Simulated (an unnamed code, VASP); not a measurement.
Ru: VASP beside the unnamed code

```
Ru
1.0
    -1.50002    1.50002    1.50002
     1.50002   -1.50002    1.50002
     1.50002    1.50002   -1.50002
Ru
1
Direct
  0.00000 0.00000 0.00000
```

Alike in both runs: functional LDA; k mesh 20 × 20 × 20; occupations gaussian, width 0.1 eV; no spin polarisation.

The unnamed code relaxed the structure, and its values are those at the end. VASP's run is a single point on that final structure, the one shown.

```csv
,VASP,unnamed code
version,VASP 6.6.1,unnamed code
potentials or method,"VASP PAW LDA potentials, release 64 (Ru_pv), cutoff 500 eV","scalar-relativistic, plane waves, PAW"
valence electrons in the cell,14,16
```

```csv
,VASP,unnamed code,unnamed code less VASP
gap on the k mesh at the Fermi level (eV),none,none,-
pressure (GPa),0.8,0.0,-0.80
```

LDA's correlation is that of Perdew and Zunger in VASP and of Perdew and Wang (1992) in the unnamed code. A gap of «none» marks a metal or a gap that the smearing closes. VASP's potentials hold 14 valence electrons a cell and the unnamed code's 16, so a difference there can come from the potentials and not from the codes.

Run times:

- unnamed code: 4.1 s of wall time on 2 threads of an Intel Xeon 6975P-C (Granite Rapids), started by `dft run input.yaml --threads 2 --pin off --max-ram 5120MiB --backend cpu --events-out ev --progress --plain --runs-dir out`.

Each run was timed once on a host shared with other jobs, which can slow it. The unnamed code's time covers its whole relaxation, of 5 steps. The unnamed code was a development build.
